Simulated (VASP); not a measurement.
# KFeAs2 (I-4m2) in VASP: a series of runs

KFeAs2 is run at these levels: PBE; tasks: single point.

Program: VASP 6.6.1. These are calculated values, not measurements. Logs are shortened: lines on timing, memory, paths and dates and some standing lists are left out, and cuts for length are marked.

**1. The cell of the first run**

Symmetry: I-4m2, No. 119, tetragonal system. Conventional cell: a = 3.961 Å, b = 3.961 Å, c = 12.766 Å, α = 90.00°, β = 90.00°, γ = 90.00°. Within 3.0 Å of As (site symmetry 2mm) lie 2 Fe at 2.23 Å. Within 3.0 Å of Fe (site symmetry -4m2) lie 4 As at 2.23 Å. K (site symmetry -4m2) has 10 As at 3.54 to 4.22 Å and 4 Fe at 3.76 Å and 4 K at 3.96 Å within 4.6 Å.

**2. Single point, PBE, collinear spin, ferromagnetic start**

INCAR

```
PREC = Accurate
ENCUT = 520
EDIFF = 1E-7
ISMEAR = -1
SIGMA = 0.05
LREAL = F
LASPH = T
NELM = 150
ALGO = Normal
ISIF = 2
LWAVE = F
LCHARG = F
ISPIN = 2
MAGMOM = 0 0 3 0
LORBIT = 11
NUPDOWN = 3.0
LMAXMIX = 4
GGA = PE
NBANDS = 26
```

KPOINTS

```
regular mesh
0
Gamma
  8 8 8
```

POSCAR

```
KFeAs2
1.0
   -1.9803680000      1.9803680000      6.3830190000
    1.9803680000     -1.9803680000      6.3830190000
    1.9803680000      1.9803680000     -6.3830190000
As Fe K
2 1 1
Direct
    0.3307380000      0.3307380000      0.0000000000
    0.6692620000      0.6692620000      0.0000000000
    0.2500000000      0.7500000000      0.5000000000
    0.0000000000      0.0000000000      0.0000000000
```

Potentials or basis: VASP PAW PBE potentials, release 64 (As, Fe, K_sv).

Command:

```
cat potpaw_PBE.64/As/POTCAR potpaw_PBE.64/Fe/POTCAR potpaw_PBE.64/K_sv/POTCAR > POTCAR
mpirun -np 1 vasp_std > vasp.out
```

OUTCAR:

```text
PREC = Accurate
   ENCUT = 520
   EDIFF = 1E-7
   ISMEAR = -1
   LREAL = F
   LASPH = T
   NELM = 150
   ISIF = 2
   ISPIN = 2
   LORBIT = 11
   NUPDOWN = 3.0
   GGA = PE

 ion  position               nearest neighbor table
   1  0.331  0.331  0.000-   3 2.23   3 2.23
   2  0.669  0.669  0.000-   3 2.23   3 2.23
   3  0.250  0.750  0.500-   1 2.23   2 2.23   1 2.23   2 2.23
   4  0.000  0.000  0.000-

  LATTYP: Found a body centered tetragonal cell.
 ALAT       =     3.9607360000
 C/A-ratio  =     3.2231479200

  Lattice vectors:

 A1 = (  -1.9803680000,   1.9803680000,   6.3830190000)
 A2 = (   1.9803680000,  -1.9803680000,   6.3830190000)
 A3 = (   1.9803680000,   1.9803680000,  -6.3830190000)

Analysis of symmetry for initial positions (statically):
=====================================================================
 Subroutine PRICEL returns:
 Original cell was already a primitive cell.

 Routine SETGRP: Setting up the symmetry group for a
 body centered tetragonal supercell.

 Subroutine GETGRP returns: Found  8 space group operations
 (whereof  8 operations were pure point group operations)
 out of a pool of 16 trial point group operations.

The static configuration has the point symmetry D_2d.

Analysis of symmetry for dynamics (positions and initial velocities):
=====================================================================
 Subroutine PRICEL returns:
 Original cell was already a primitive cell.

 Routine SETGRP: Setting up the symmetry group for a
 body centered tetragonal supercell.

 Subroutine GETGRP returns: Found  8 space group operations
 (whereof  8 operations were pure point group operations)
 out of a pool of 16 trial point group operations.

The dynamic configuration has the point symmetry D_2d.

Analysis of structural, dynamic, and magnetic symmetry:
=====================================================================
 Subroutine PRICEL returns:
 Original cell was already a primitive cell.

 Routine SETGRP: Setting up the symmetry group for a
 body centered tetragonal supercell.

 Subroutine GETGRP returns: Found  8 space group operations
 (whereof  8 operations were pure point group operations)
 out of a pool of 16 trial point group operations.

The overall configuration has the point symmetry D_2d.

 Subroutine INISYM returns: Found  8 space group operations
 (whereof  8 operations are pure point group operations),
 and found     1 'primitive' translations

----------------------------------------------------------------------------------------

                                     Primitive cell

  volume of cell :     100.1332

  direct lattice vectors                    reciprocal lattice vectors
    -1.980368000  1.980368000  6.383019000     0.000000000  0.252478327  0.078332839
     1.980368000 -1.980368000  6.383019000     0.252478327  0.000000000  0.078332839
     1.980368000  1.980368000 -6.383019000     0.252478327  0.252478327  0.000000000

  length of vectors
     6.970412211  6.970412211  6.970412211     0.264350789  0.264350789  0.357058275

  position of ions in fractional coordinates (direct lattice)
     0.330738000  0.330738000  0.000000000
     0.669262000  0.669262000  0.000000000
     0.250000000  0.750000000  0.500000000
     0.000000000  0.000000000  0.000000000

  ion indices of the primitive-cell ions
   primitive index   ion index
                 1           1
                 2           2
                 3           3
                 4           4

----------------------------------------------------------------------------------------

 KPOINTS: regular mesh

Automatic generation of k-mesh.
 Grid dimensions read from file:
 generate k-points for:    8    8    8

 Generating k-lattice:

  Cartesian coordinates                     Fractional coordinates (reciprocal lattice)
     0.000000000  0.031559791  0.009791605     0.125000000  0.000000000 -0.000000000
     0.031559791  0.000000000  0.009791605     0.000000000  0.125000000 -0.000000000
     0.031559791  0.031559791  0.000000000     0.000000000  0.000000000  0.125000000

  Length of vectors
     0.033043849  0.033043849  0.044632284

  Shift w.r.t. Gamma in fractional coordinates (k-lattice)
     0.000000000  0.000000000  0.000000000

 Subroutine IBZKPT returns following result:
 ===========================================

 Found     59 irreducible k-points:

 Following reciprocal coordinates:
            Coordinates               Weight
  0.000000  0.000000  0.000000      1.000000
  0.125000 -0.000000  0.000000      8.000000
  0.250000 -0.000000  0.000000      8.000000
  0.375000 -0.000000  0.000000      8.000000
  0.500000 -0.000000  0.000000      4.000000
  0.125000  0.125000  0.000000      8.000000
[... 16 lines left out ...]
  0.250000  0.125000  0.125000     16.000000
  0.375000  0.125000  0.125000      8.000000
 [... further k-points ...]
   k-points           NKPTS =     59   k-points in BZ     NKDIM =     59   number of bands    NBANDS=     26
   number of dos      NEDOS =    301   number of ions     NIONS =      4
   total plane-waves  NPLWV = 157464
   dimension x,y,z NGX =    54 NGY =   54 NGZ =   54
   dimension x,y,z NGXF=   108 NGYF=  108 NGZF=  108
   ions per type =               2   1   1
   NGX,Y,Z   is equivalent  to a cutoff of  12.88, 12.88, 12.88 a.u.
   NGXF,Y,Z  is equivalent  to a cutoff of  25.76, 25.76, 25.76 a.u.
 SYSTEM =  unknown system
   PREC   = accura    normal or accurate (medium, high low for compatibility)
   ISTART =      0    job   : 0-new  1-cont  2-samecut
   ICHARG =      2    charge: 1-file 2-atom 10-const
   ISPIN  =      2    spin polarized calculation?
   LNONCOLLINEAR =      F non collinear calculations
   LSORBIT =      F    spin-orbit coupling
   LASPH  =      T    aspherical Exc in radial PAW
   ENCUT  =  520.0 eV  38.22 Ry    6.18 a.u.  12.96 12.96 12.96*2*pi/ulx,y,z
   NELM   =    150;   NELMIN=  2; NELMDL= -5     # of ELM steps
   EDIFF  = 0.1E-06   stopping-criterion for ELM
   LREAL  =      F    real-space projection
   EDIFFG = 0.1E-05   stopping-criterion for IOM
   NSW    =      0    number of steps for IOM
   IBRION =     -1    ionic relax: 0-MD 1-quasi-New 2-CG
   NFREE  =      0    steps in history (QN), initial steepest desc. (CG)
   ISIF   =      2    stress and relaxation
   ISYM   =      2    0-nonsym 1-usesym 2-fastsym
   POTIM  = 0.5000    time-step for ionic-motion
   TEBEG  =    0.0;   TEEND  =   0.0 temperature during run
   PSTRESS=    0.0 pullay stress
   NELECT =      27.0000    total number of electrons
   NUPDOWN=       3.0000    fix difference up-down
   EMIN   =  10.00;   EMAX   =-10.00  energy-range for DOS
   EFERMI =   0.00;   METHOD = LEGACY
   ISMEAR =    -1;   SIGMA  =   0.05  broadening in eV -4-tet -1-fermi 0-gaus
   EFERMI_NEDOS =   21; number of points for ismear=-14 and -15
   IALGO  =     38    algorithm
   IMIX   =      4    mixing-type and parameters
     AMIX     =   0.40;   BMIX     =  1.00
     AMIX_MAG =   1.60;   BMIX_MAG =  1.00
  volume/ion in A,a.u.               =      25.03       168.93
  Fermi-wavevector in a.u.,A,eV,Ry     =   1.057637  1.998645 15.219433  1.118597
  Thomas-Fermi vector in A             =   2.192917
   LORBIT       =     11    0 simple, 1 ext, 2 COOP (PROOUT), +10 PAW based schemes
   GGA     = PE    functional components
   LHFCALC =     F    Hartree Fock is set to
   AEXX    =    0.0000 exact exchange contribution
   IVDW    =     0    specifies the selected vdW correction
   LEPSILON=     F    determine dielectric tensor
   LRPA    =     F    only Hartree local field effects (RPA)
 spin polarized calculation
  energy-cutoff  :      520.00
  volume of cell :      100.13
 maximum number of plane-waves:      2739
 NGX is ok and might be reduce to    54

 number of electron      27.0000000 magnetization       3.0000001

 Free energy of the ion-electron system (eV)
  ---------------------------------------------------
  ext. energy  EPLUGINS =         0.00000000
  ---------------------------------------------------
  free energy    TOTEN  =       -18.50868229 eV

  energy without entropy =      -18.48233498  energy(sigma->0) =      -18.49550863

 E-fermi :   1.9937     XC(G=0):  -8.9527

 val. band max:        2.7969086106   @ k =   0.2500  -0.0000   0.0000
 cond. band min:       2.0085550273   @ k =  -0.2500   0.3750   0.1250
 fundamental gap:     -0.7883535833
 Fermi energy:         2.8018690244

 spin component 1

 k-point     1 :       0.0000    0.0000    0.0000
  band No.  band energies     occupation
      1     -28.0303      1.00000
      2     -11.5474      1.00000
      3     -11.4804      1.00000
      4     -11.4804      1.00000
      5      -9.3118      1.00000
      6      -7.4664      1.00000
[... 17 lines left out ...]
     24       9.9902      0.00000
     25      10.5303      0.00000
[... 621 lines left out ...]
      3     -11.5578      1.00000
      4     -11.4783      1.00000
      5      -7.9231      1.00000
      6      -7.7857      1.00000
[... 17 lines left out ...]
     24      10.4117      0.00000
     25      11.5240      0.00000

 [... further k-points ...]

 spin component 2

 k-point     1 :       0.0000    0.0000    0.0000
  band No.  band energies     occupation
      1     -28.0126      1.00000
      2     -11.5295      1.00000
      3     -11.4607      1.00000
      4     -11.4607      1.00000
      5      -9.0751      1.00000
      6      -7.2246      1.00000
[... 17 lines left out ...]
     24      10.0982      0.00000
     25      10.5928      0.00000
[... 621 lines left out ...]
      3     -11.5367      1.00000
      4     -11.4648      1.00000
      5      -7.6997      1.00000
      6      -7.5653      1.00000
[... 17 lines left out ...]
     24      10.7512      0.00000
     25      11.6805      0.00000

 [... further k-points ...]

 [bands above 25 left out]

------------------------ aborting loop because EDIFF is reached ----------------------------------------

  FORCE on cell =-STRESS in cart. coord.  units (eV):
  Direction    XX          YY          ZZ          XY          YZ          ZX
  --------------------------------------------------------------------------------------
  -------------------------------------------------------------------------------------
  Total        3.0336362      3.0336362      0.3964433      0.0000000      0.0000000      0.0000000
  in kB       48.5395947     48.5395947      6.3432776      0.0000000      0.0000000      0.0000000
  external PRESSURE =      34.4741557 kB  Pullay stress =       0.0000000 kB

 VOLUME and BASIS-vectors are now :
 -----------------------------------------------------------------------------
  energy-cutoff  :      520.00
  volume of cell :      100.13
      direct lattice vectors                 reciprocal lattice vectors
    -1.980368000  1.980368000  6.383019000     0.000000000  0.252478327  0.078332839
     1.980368000 -1.980368000  6.383019000     0.252478327  0.000000000  0.078332839
     1.980368000  1.980368000 -6.383019000     0.252478327  0.252478327  0.000000000

 POSITION                                       TOTAL-FORCE (eV/Angst)
 -----------------------------------------------------------------------------------
      0.00000      0.00000      4.22221         0.000000      0.000000      0.350598
      0.00000      0.00000      8.54382         0.000000      0.000000     -0.350598
      1.98037      0.00000      3.19151        -0.000000     -0.000000     -0.000000
      0.00000      0.00000      0.00000        -0.000000     -0.000000     -0.000000
 -----------------------------------------------------------------------------------
    total drift:                               -0.000000      0.000000      0.000000

  FREE ENERGIE OF THE ION-ELECTRON SYSTEM (eV)
  ---------------------------------------------------
  free  energy   TOTEN  =       -18.5086822867 eV

  energy  without entropy=      -18.4823349831  energy(sigma->0) =      -18.49550863

 total charge

# of ion       s       p       d       tot
------------------------------------------
    1        1.252   1.498   0.038   2.788
    2        1.252   1.498   0.038   2.788
    3        0.495   0.568   6.338   7.401
    4        1.962   5.576   0.033   7.571
--------------------------------------------------
tot          4.961   9.141   6.448  20.549

 magnetization (x)

# of ion       s       p       d       tot
------------------------------------------
    1        0.008   0.081   0.011   0.100
    2        0.008   0.081   0.011   0.100
    3        0.042   0.079   2.128   2.248
    4        0.002   0.005   0.008   0.016
--------------------------------------------------
tot          0.060   0.246   2.157   2.463
```

It took 11 min on 1 thread of AMD EPYC 9R45 (Zen 5), shared host; peak memory 0.63 GiB.

What came out:

* Free energy: -18.5087 eV
* Pressure: 3.4 GPa
* Largest force: 0.351 eV/Å
* Net moment: 3.00 μB per cell
* Site moments: As +0.10; Fe +2.25; K +0.02 μB
* Valence electrons inside the program's atomic spheres: As 2.79; Fe 7.40; K 7.57

Forces in eV/Å, atoms in the order of the input:
```
As   0.000  0.000  0.351
As   0.000  0.000 -0.351
Fe   0.000  0.000  0.000
K    0.000  0.000  0.000
```

Caveat: the cell stands under pressure; the total moment is fixed, so each spin has its own Fermi level and the state may be an excited one; a cell with one magnetic atom can't hold antiferromagnetic order, which such compounds often take.

[end of part 1 of 2]
